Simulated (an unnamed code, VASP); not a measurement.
# One calculation of YW3, two programs

Contents of INCAR:

```
PREC     = Accurate       # precision mode
ENCUT    = 600            # plane-wave cutoff, eV
EDIFF    = 1E-6           # SCF threshold, eV
ISMEAR   = 0              # smearing method
SIGMA    = 0.1            # smearing width, eV
LREAL    = F              # projectors in reciprocal space
LASPH    = T              # aspherical terms in the spheres
NELM     = 80             # most SCF steps
ALGO     = Fast           # electronic algorithm
ISIF     = 3              # what is computed and relaxed
LWAVE    = F              # write WAVECAR
LCHARG   = F              # write CHGCAR
GGA      = PE             # functional
IBRION   = 2              # ionic algorithm
NSW      = 90             # ionic steps
EDIFFG   = -0.04          # ionic threshold
```

The input KPOINTS:

```
Automatic mesh
0
Gamma
  4 4 4
```

POSCAR

```
YW3
1.0
    4.1641931850      0.0000000000      0.0000000000
    0.0000000000      4.1641931850      0.0000000000
    0.0000000000      0.0000000000      4.1213910912
Y W
1 3
Direct
    0.0000000000      0.0000000000      0.0000000000
    0.0000000000      0.5000000000      0.5000000000
    0.5000000000      0.0000000000      0.5000000000
    0.5000000000      0.5000000000      0.0000000000
```

Input for the unnamed code:

```yaml
crystal:
  lattice:
    - [4.164193185, 0.0, 0.0]
    - [0.0, 4.164193185, 0.0]
    - [0.0, 0.0, 4.1213910912]
  atoms:
    - { symbol: "Y", position: [0.0, 0.0, 0.0] }
    - { symbol: W, position: [0.0, 0.5, 0.5] }
    - { symbol: W, position: [0.5, 0.0, 0.5] }
    - { symbol: W, position: [0.5, 0.5, 0.0] }
basis:
  ecutwfc: 420
kpoints:
  mp_grid: { grid: [4, 4, 4] }
hamiltonian:
  xc: pbe
scf:
  occupations: { method: gaussian, width: 0.1 }
  lower_state_search: "off"
output:
  forces: true
  stress: true
  eigenvalues: true
relax:
  adjacent_minimum: "off"
  f_tol: 0.04
  max_steps: 70
  cell: { stress_tol: 0.4 }
```

Alike in both runs: task relaxation of cell and atoms; functional PBE; k mesh 4 × 4 × 4; occupations gaussian, width 0.1 eV; no spin polarisation.

|  | VASP | unnamed code |
| --- | --- | --- |
| version | VASP 6.6.1 | unnamed code |
| potentials or method | VASP PAW PBE potentials, release 64 (Y_sv, W_sv) | scalar-relativistic, plane waves, PAW |
| plane-wave cutoff (eV) | 600 | 420 |
| valence electrons in the cell | 53 | 53 |

```csv
,VASP,unnamed code,unnamed code less VASP
"gap on the k mesh at the Fermi level, each at its own relaxed structure (eV)",none,none,-
relaxed volume (Å³/atom),18.07,18.06,-0.006
relaxed length of the cell vector where the two differ most in proportion (Å),3.162,3.161,-0.0013
```

A gap of «none» marks a metal or a gap that the smearing closes.

The k mesh is coarse, so the values compare programs but aren't converged. Neither program's run includes spin-orbit coupling.

Wall times: PBE cell relaxation in the unnamed code, 31 s on one thread of Arm Neoverse V2. The hosts were shared, so the times are rough. The unnamed code was a development build.
